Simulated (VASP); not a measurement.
# AlAs in VASP: a series of runs

The runs below take AlAs through single point, with PBE+D3(BJ).

Program: VASP 6.6.1. These are calculated values, not measurements. Logs are shortened: lines on timing, memory, paths and dates and some standing lists are left out, and cuts for length are marked.

**1. The cell of the first run**

The cell holds a slab with vacuum, 4 atoms: a = 4.038 Å, b = 4.038 Å, c = 18.417 Å, α = 90.00°, β = 90.00°, γ = 120.00°.

**2. Single point, PBE+D3(BJ) (layers slid over each other)**

INCAR

```
ALGO     = Normal         # electronic algorithm
DIPOL    = 0.5 0.5 0.365
EDIFF    = 1E-6           # SCF threshold, eV
ENCUT    = 400            # plane-wave cutoff, eV
GGA      = PE             # functional
GGA_COMPAT= False        
IDIPOL   = 3            
ISIF     = 2              # what is computed and relaxed
ISMEAR   = 0              # smearing method
IVDW     = 12             # dispersion correction
LASPH    = True           # aspherical terms in the spheres
LCHARG   = True           # write CHGCAR
LDIPOL   = True         
LELF     = True           # ELF
LREAL    = False          # projectors in reciprocal space
LVACPOTAV= True         
LVHAR    = True         
LWAVE    = False          # write WAVECAR
NBANDS   = 16             # bands
NELM     = 120            # most SCF steps
NELMDL   = -8           
PREC     = Accurate       # precision mode
SIGMA    = 0.05           # smearing width, eV
```

KPOINTS

```
k-points
0
Gamma
  9 9 1
```

POSCAR

```
AlAs
1.0
    4.0381638309      0.0000000000      0.0000000000
   -2.0190819154      3.4971524622      0.0000000000
    0.0000000000      0.0000000000     18.4172773539
Al As
2 2
Direct
    0.3333333333      0.6666666667      0.2692384212
    0.2222222222      0.7777777778      0.4863518739
    0.6666666667      0.3333333333      0.2443357894
    0.5555555556      0.4444444444      0.4614492421
```

Potentials or basis: VASP PAW PBE potentials, release 64 (Al, As).

Command:

```console
cat potpaw_PBE.64/Al/POTCAR potpaw_PBE.64/As/POTCAR > POTCAR
mpirun -np 1 vasp_std > vasp.out
```

OUTCAR:

```text
EDIFF = 1E-6
   ENCUT = 400
   GGA = PE
   ISIF = 2
   ISMEAR = 0
   IVDW = 12
   LASPH = True
   LREAL = False
   NELM = 120
   NELMDL = -8
   PREC = Accurate
 IVDW          = 12

 ion  position               nearest neighbor table
   1  0.333  0.667  0.269-   3 2.38   3 2.38   3 2.38
   2  0.222  0.778  0.486-   4 2.38   4 2.38   4 2.38
   3  0.667  0.333  0.244-   1 2.38   1 2.38   1 2.38
   4  0.556  0.444  0.461-   2 2.38   2 2.38   2 2.38

  LATTYP: Found a hexagonal cell.
 ALAT       =     4.0381638309
 C/A-ratio  =     4.5608048918

  Lattice vectors:

 A1 = (   4.0381638309,   0.0000000000,   0.0000000000)
 A2 = (  -2.0190819154,   3.4971524622,   0.0000000000)
 A3 = (   0.0000000000,   0.0000000000,  18.4172773539)

Analysis of symmetry for initial positions (statically):
=====================================================================
 Subroutine PRICEL returns:
 Original cell was already a primitive cell.

 Routine SETGRP: Setting up the symmetry group for a
 hexagonal supercell.

 Subroutine GETGRP returns: Found  2 space group operations
 (whereof  2 operations were pure point group operations)
 out of a pool of 24 trial point group operations.

The static configuration has the point symmetry C_1h.

Analysis of symmetry for dynamics (positions and initial velocities):
=====================================================================
 Subroutine PRICEL returns:
 Original cell was already a primitive cell.

 Routine SETGRP: Setting up the symmetry group for a
 hexagonal supercell.

 Subroutine GETGRP returns: Found  2 space group operations
 (whereof  2 operations were pure point group operations)
 out of a pool of 24 trial point group operations.

The dynamic configuration has the point symmetry C_1h.

 Subroutine INISYM returns: Found  2 space group operations
 (whereof  2 operations are pure point group operations),
 and found     1 'primitive' translations

----------------------------------------------------------------------------------------

                                     Primitive cell

  volume of cell :     260.0902

  direct lattice vectors                    reciprocal lattice vectors
     4.038163831  0.000000000  0.000000000     0.247637303  0.142973464  0.000000000
    -2.019081915  3.497152462  0.000000000     0.000000000  0.285946927  0.000000000
     0.000000000  0.000000000 18.417277354     0.000000000  0.000000000  0.054296842

  length of vectors
     4.038163831  4.038163831 18.417277354     0.285946927  0.285946927  0.054296842

  position of ions in fractional coordinates (direct lattice)
     0.333333333  0.666666667  0.269238421
     0.222222222  0.777777778  0.486351874
     0.666666667  0.333333333  0.244335789
     0.555555556  0.444444444  0.461449242

  ion indices of the primitive-cell ions
   primitive index   ion index
                 1           1
                 2           2
                 3           3
                 4           4

----------------------------------------------------------------------------------------

 KPOINTS: k-points

Automatic generation of k-mesh.
 Grid dimensions read from file:
 generate k-points for:    9    9    1

 Generating k-lattice:

  Cartesian coordinates                     Fractional coordinates (reciprocal lattice)
     0.027515256  0.015885940  0.000000000     0.111111111  0.000000000  0.000000000
     0.000000000  0.031771881  0.000000000     0.000000000  0.111111111  0.000000000
     0.000000000  0.000000000  0.054296842     0.000000000  0.000000000  1.000000000

  Length of vectors
     0.031771881  0.031771881  0.054296842

  Shift w.r.t. Gamma in fractional coordinates (k-lattice)
     0.000000000  0.000000000  0.000000000

 Subroutine IBZKPT returns following result:
 ===========================================

 Found     25 irreducible k-points:

 Following reciprocal coordinates:
            Coordinates               Weight
  0.000000  0.000000  0.000000      1.000000
  0.111111 -0.000000  0.000000      4.000000
 -0.111111  0.111111  0.000000      2.000000
  0.222222 -0.000000  0.000000      4.000000
 -0.222222  0.222222  0.000000      2.000000
  0.333333  0.000000  0.000000      4.000000
[... 16 lines left out ...]
 -0.222222 -0.444444  0.000000      4.000000
  0.444444  0.333333  0.000000      4.000000
   k-points           NKPTS =     25   k-points in BZ     NKDIM =     25   number of bands    NBANDS=     16
   number of dos      NEDOS =    301   number of ions     NIONS =      4
   total plane-waves  NPLWV =  94080
   dimension x,y,z NGX =    28 NGY =   28 NGZ =  120
   dimension x,y,z NGXF=    56 NGYF=   56 NGZF=  240
   ions per type =               2   2
   NGX,Y,Z   is equivalent  to a cutoff of  11.53, 11.53, 10.83 a.u.
   NGXF,Y,Z  is equivalent  to a cutoff of  23.05, 23.05, 21.66 a.u.
 SYSTEM =  unknown system
   PREC   = accura    normal or accurate (medium, high low for compatibility)
   ISTART =      0    job   : 0-new  1-cont  2-samecut
   ICHARG =      2    charge: 1-file 2-atom 10-const
   ISPIN  =      1    spin polarized calculation?
   LNONCOLLINEAR =      F non collinear calculations
   LSORBIT =      F    spin-orbit coupling
   LASPH  =      T    aspherical Exc in radial PAW
   ENCUT  =  400.0 eV  29.40 Ry    5.42 a.u.   6.59  6.59 30.03*2*pi/ulx,y,z
   NELM   =    120;   NELMIN=  2; NELMDL= -8     # of ELM steps
   EDIFF  = 0.1E-05   stopping-criterion for ELM
   LREAL  =      F    real-space projection
   EDIFFG = 0.1E-04   stopping-criterion for IOM
   NSW    =      0    number of steps for IOM
   IBRION =     -1    ionic relax: 0-MD 1-quasi-New 2-CG
   NFREE  =      0    steps in history (QN), initial steepest desc. (CG)
   ISIF   =      2    stress and relaxation
   ISYM   =      2    0-nonsym 1-usesym 2-fastsym
   POTIM  = 0.5000    time-step for ionic-motion
   TEBEG  =    0.0;   TEEND  =   0.0 temperature during run
   PSTRESS=    0.0 pullay stress
   NELECT =      16.0000    total number of electrons
   NUPDOWN=      -1.0000    fix difference up-down
   EMIN   =  10.00;   EMAX   =-10.00  energy-range for DOS
   EFERMI =   0.00;   METHOD = LEGACY
   ISMEAR =     0;   SIGMA  =   0.05  broadening in eV -4-tet -1-fermi 0-gaus
   EFERMI_NEDOS =   21; number of points for ismear=-14 and -15
   IALGO  =     38    algorithm
   IMIX   =      4    mixing-type and parameters
     AMIX     =   0.40;   BMIX     =  1.00
     AMIX_MAG =   1.60;   BMIX_MAG =  1.00
  volume/ion in A,a.u.               =      65.02       438.79
  Fermi-wavevector in a.u.,A,eV,Ry     =   0.646259  1.221253  5.682489  0.417651
  Thomas-Fermi vector in A             =   1.714184
   LORBIT       =      0    0 simple, 1 ext, 2 COOP (PROOUT), +10 PAW based schemes
   GGA     = PE    functional components
   LHFCALC =     F    Hartree Fock is set to
   AEXX    =    0.0000 exact exchange contribution
   IVDW    =    12    specifies the selected vdW correction
   LEPSILON=     F    determine dielectric tensor
   LRPA    =     F    only Hartree local field effects (RPA)
 non-spin polarized calculation
 Gauss-broadening in eV      SIGMA  =   0.05
  energy-cutoff  :      400.00
  volume of cell :      260.09
 maximum number of plane-waves:      4789
   NGX = 13   NGY = 13   NGZ = 61

 number of electron      15.9999999 magnetization

 dipolmoment           0.000000      0.000000     -0.122690 electrons x Angstroem

 Free energy of the ion-electron system (eV)
  ---------------------------------------------------
  ext. energy  EPLUGINS =         0.00000000
  ---------------------------------------------------
  free energy    TOTEN  =       -16.71360600 eV

  energy without entropy =      -16.71360600  energy(sigma->0) =      -16.71360600

 E-fermi :  -1.3147     XC(G=0):  -4.0525

 val. band max:       -1.5422204622   @ k =   0.3333   0.3333   0.0000
 cond. band min:      -0.7548672236   @ k =   0.0000   0.0000   0.0000
 fundamental gap:      0.7873532386
 Fermi energy:        -1.3146640032

 k-point     1 :       0.0000    0.0000    0.0000
  band No.  band energies     occupation
      1     -13.4392      2.00000
      2     -12.5761      2.00000
      3      -4.9788      2.00000
      4      -3.4213      2.00000
      5      -3.0793      2.00000
      6      -3.0793      2.00000
[... 8 lines left out ...]
     15       3.0280      0.00000
     16       3.0687      0.00000

 k-point     2 :       0.1111   -0.0000    0.0000
  band No.  band energies     occupation
      1     -13.3398      2.00000
      2     -12.4770      2.00000
      3      -4.8938      2.00000
      4      -4.0957      2.00000
      5      -3.3188      2.00000
      6      -3.2475      2.00000
[... 8 lines left out ...]
     15       3.0076      0.00000
     16       3.2722      0.00000

 k-point     3 :      -0.1111    0.1111    0.0000
  band No.  band energies     occupation
      1     -13.3396      2.00000
      2     -12.4771      2.00000
      3      -4.8907      2.00000
      4      -4.1037      2.00000
      5      -3.3166      2.00000
      6      -3.2527      2.00000
[... 8 lines left out ...]
     15       3.1061      0.00000
     16       3.2006      0.00000

 k-point     4 :       0.2222   -0.0000    0.0000
  band No.  band energies     occupation
      1     -13.0610      2.00000
      2     -12.1990      2.00000
      3      -5.5822      2.00000
      4      -4.8670      2.00000
      5      -4.2228      2.00000
      6      -3.6177      2.00000
[... 8 lines left out ...]
     15       3.7353      0.00000
     16       3.7909      0.00000

 k-point     5 :      -0.2222    0.2222    0.0000
  band No.  band energies     occupation
      1     -13.0603      2.00000
      2     -12.1992      2.00000
      3      -5.5917      2.00000
      4      -4.8467      2.00000
      5      -4.2361      2.00000
      6      -3.6218      2.00000
[... 8 lines left out ...]
     15       3.7512      0.00000
     16       3.8076      0.00000

 k-point     6 :       0.3333    0.0000    0.0000
  band No.  band energies     occupation
      1     -12.6766      2.00000
      2     -11.8159      2.00000
      3      -6.8144      2.00000
      4      -5.9694      2.00000
      5      -3.9667      2.00000
      6      -3.8336      2.00000
[... 8 lines left out ...]
     15       4.6049      0.00000
     16       4.9540      0.00000
[... 267 lines left out ...]
 k-point    21 :      -0.2222    0.4444    0.0000
  band No.  band energies     occupation
      1     -12.4832      2.00000
      2     -11.6250      2.00000
      3      -7.0160      2.00000
      4      -6.1583      2.00000
      5      -4.9381      2.00000
      6      -4.0930      2.00000
[... 8 lines left out ...]
     15       3.6269      0.00000
     16       3.9364      0.00000

 k-point    22 :       0.3333    0.2222    0.0000
  band No.  band energies     occupation
      1     -12.2268      2.00000
      2     -11.3683      2.00000
      3      -7.4639      2.00000
      4      -6.6094      2.00000
      5      -5.3886      2.00000
      6      -4.5420      2.00000
[... 8 lines left out ...]
     15       4.3978      0.00000
     16       4.7914      0.00000

 k-point    23 :      -0.2222   -0.4444    0.0000
  band No.  band energies     occupation
      1     -12.2261      2.00000
      2     -11.3687      2.00000
      3      -7.4675      2.00000
      4      -6.6066      2.00000
      5      -5.3888      2.00000
      6      -4.5411      2.00000
[... 8 lines left out ...]
     15       4.4724      0.00000
     16       4.9577      0.00000

 k-point    24 :       0.4444    0.3333    0.0000
  band No.  band energies     occupation
      1     -12.2250      2.00000
      2     -11.3694      2.00000
      3      -7.4711      2.00000
      4      -6.6058      2.00000
      5      -5.3872      2.00000
      6      -4.5406      2.00000
[... 8 lines left out ...]
     15       4.2088      0.00000
     16       4.9918      0.00000

 [... further k-points ...]

------------------------ aborting loop because EDIFF is reached ----------------------------------------

 Edisp (eV)   -0.73965

 E8    (eV) :    -0.3333

  FORCE on cell =-STRESS in cart. coord.  units (eV):
  Direction    XX          YY          ZZ          XY          YZ          ZX
  --------------------------------------------------------------------------------------
  -------------------------------------------------------------------------------------
  Total      -0.02080    -0.01647     0.11911     0.00375     0.31194    -0.54029
  in kB      -0.12811    -0.10143     0.73372     0.02310     1.92156    -3.32824
  external pressure =        0.17 kB  Pullay stress =        0.00 kB

 VOLUME and BASIS-vectors are now :
 -----------------------------------------------------------------------------
  energy-cutoff  :      400.00
  volume of cell :      260.09
      direct lattice vectors                 reciprocal lattice vectors
     4.038163831  0.000000000  0.000000000     0.247637303  0.142973464  0.000000000
    -2.019081915  3.497152462  0.000000000     0.000000000  0.285946927  0.000000000
     0.000000000  0.000000000 18.417277354     0.000000000  0.000000000  0.054296842

 POSITION                                       TOTAL-FORCE (eV/Angst)
 -----------------------------------------------------------------------------------
     -0.00000      2.33143      4.95864         0.001790     -0.001033      0.084651
     -0.67303      2.72001      8.95728         0.057083     -0.032957      0.074631
      2.01908      1.16572      4.50000         0.140136     -0.080908     -0.100475
      1.34605      1.55429      8.49864        -0.199009      0.114898     -0.058808
 -----------------------------------------------------------------------------------
    total drift:                               -0.000004      0.000002      0.000117

  FREE ENERGIE OF THE ION-ELECTRON SYSTEM (eV)
  ---------------------------------------------------
  free  energy   TOTEN  =       -17.4532599596 eV

  energy  without entropy=      -17.4532599596  energy(sigma->0) =      -17.45325996

 vacuum level on the upper side and lower side of the slab         2.380         3.952
```

It took 2.2 min on 1 thread of Intel Xeon 8481C, shared host; peak memory 0.32 GiB.

Results:

| Item | Value |
| --- | --- |
| Free energy | -17.4533 eV |
| Largest force | 0.237 eV/Å |
| Band gap on the k mesh | 0.79 eV (least direct gap 0.86 eV) |
| Dispersion energy per atom | -0.185 eV |

Forces in eV/Å, atoms in the order of the input:
```
Al   0.002 -0.001  0.085
Al   0.057 -0.033  0.075
As   0.140 -0.081 -0.100
As  -0.199  0.115 -0.059
```

Caveat: the cell differs from its parent crystal (layers slid over each other); semilocal functionals underestimate gaps, and a narrow one can read as zero.

[end of part 1 of 3]
